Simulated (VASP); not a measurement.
The system is TiBiF6.

```
Bi Ti F
1.0
     2.64323    4.57820    0.00000
    -2.64323    4.57820    0.00000
     0.00000   -3.05213    4.73515
Bi Ti F
1 1 6
Direct
  0.50000 0.50000 0.50000
  0.00000 0.00000 0.00000
  0.23900 0.61900 0.76000
  0.90200 0.23900 0.76000
  0.61900 0.90200 0.76000
  0.76100 0.38100 0.24000
  0.09800 0.76100 0.24000
  0.38100 0.09800 0.24000
```

Base run:

```yaml
Program: VASP 6.6.1
Functional: r2SCAN
Potentials_or_basis: VASP PAW PBE potentials, release 64 (Bi_d, Ti_sv, F)
Cutoff: 520 eV
k_mesh: 4 × 4 × 4
Occupations: methfessel-paxton, width 0.005 eV
Spin: collinear spin
Starting_moments: "[0.0, 0.7, 0.0, 0.0, 0.0, 0.0, 0.0, 0.0] μB"
```

Its results: band gap on the k mesh 0.64 eV (least direct gap 0.70 eV); pressure 10.3 GPa; net moment 1.00 μB per cell; site moments Bi -0.00; Ti +0.91; F +0.00 μB; largest force 1.989 eV/Å.

**Question.** The run is repeated on the same cell with these changes: occupations from methfessel-paxton, width 0.005 eV to fermi-dirac, width 0.1 eV; further incar settings from ALGO = Normal; EDIFF = 1e-06; NBANDS = 48 to ALGO = Normal; EDIFF = 1e-07; NBANDS = 48. What comes out?

**Answer.** Band gap on the k mesh zero (filled and empty bands overlap); pressure 10.3 GPa; net moment 1.00 μB per cell; site moments Bi +0.00; Ti +0.92; F -0.00 μB; largest force 2.011 eV/Å.

Caveats: some runs use coarse meshes; the PAW data sets were made with another functional, which shifts forces and pressure a little; spin-orbit coupling is left out, which moves the levels of the heavy elements; the cell stands under pressure (at least some runs); semilocal functionals often make such compounds metallic where correlation or magnetic order opens a gap, which also shifts bond lengths (at least some runs).

A k mesh can miss the band edges.

Time and hardware: of two timed runs behind this (r2SCAN single point; inputs of 8 atoms), the shorter took 13 min of wall time and the longer 18 min, on one MPI rank of AMD EPYC 7R13. Launch command: `mpirun -np 1 vasp_std > vasp.out`. The hosts were shared with other jobs.
